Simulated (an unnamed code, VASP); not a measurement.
Given: the input of a run of VASP 6.6.1 on FeO.

Contents of INCAR:

```
SYSTEM = FeO
ALGO = Normal
EDIFF = 1E-6
ENCUT = 700
GGA = PE
GGA_COMPAT = .FALSE.
ISIF = 2
ISMEAR = -1
ISPIN = 2
LASPH = .TRUE.
LCHARG = .FALSE.
LMAXMIX = 4
LORBIT = 11
LREAL = .FALSE.
LWAVE = .FALSE.
MAGMOM = 3.8 0
NBANDS = 22
NELM = 200
NUPDOWN = 3.8
PREC = Accurate
SIGMA = 0.05
```

File KPOINTS:

```
k-points
0
G
  9 9 9
  0 0 0
```

File POSCAR:

```
FeO
1.0
    1.5176821100      0.8762341800      2.5157945800
   -1.5176821100      0.8762341800      2.5157945800
    0.0000000000     -1.7524683500      2.5157945800
Fe O
1 1
Direct
    0.0000000000      0.0000000000      0.0000000000
    0.5000000000      0.5000000000      0.5000000000
```

Potentials or basis: VASP PAW PBE potentials, release 64 (Fe_sv, O).

Run with:

```console
$ cat potpaw_PBE.64/Fe_sv/POTCAR potpaw_PBE.64/O/POTCAR > POTCAR
$ mpirun -np 1 vasp_std > vasp.out
```

Translate it to the unnamed code. Potentials there: unnamed-code PAW.

As run (the cutoff follows the program's own potentials):

The input input.yaml:

```yaml
crystal:
  lattice:
    - [1.51768211, 0.87623418, 2.51579458]
    - [-1.51768211, 0.87623418, 2.51579458]
    - [0.0, -1.75246835, 2.51579458]
  atoms:
    - { symbol: Fe, position: [0.0, 0.0, 0.0], spin: 3.8 }
    - { symbol: O, position: [0.5, 0.5, 0.5] }
hamiltonian:
  xc: pbe
  pseudopotentials: { kind: paw }
magnetization:
  spin_polarized: true
  initial_magnetization: 3.8
  spin_locking: { lock_magnetization: hard }
kpoints:
  mp_grid: { grid: [9, 9, 9] }
scf:
  occupations: { method: fermi_dirac, width: 0.05 }
  lower_state_search: "off"
output:
  forces: true
  stress: true
  eigenvalues: true
```

Potentials or basis: unnamed-code PAW.

Command:

```sh
$ dft run input.yaml --threads 2 --pin off --max-ram 5632MiB --backend cpu --events-out ev --progress --plain --runs-dir out
```

Both were run:

|  | VASP | unnamed code | unnamed code less VASP |
| --- | --- | --- | --- |
| pressure (GPa) | -4.3 | -3.2 | +1.13 |
| traceless stress, the component that is largest in VASP (GPa) | -0.56 | -0.61 | -0.048 |
| net moment per atom (μB) | 1.90 | 1.90 | 0.000 |
| size of the moment on the site where the two differ most (μB) | 3.34 | 3.32 | -0.027 |

Site moments also hang on the region over which each program counts them. The functional is the same, so the differences come from potentials, cutoffs and numerics.

Cost of the runs:

- unnamed code: 2.8 s of wall time on 2 threads of an Arm Neoverse V2, started by `dft run input.yaml --threads 2 --pin off --max-ram 5632MiB --backend cpu --events-out ev --progress --plain --runs-dir out`.

Each time is that of a single run on a shared host, so it is rough. A time includes anything else that the run computed. The unnamed code was a development build.
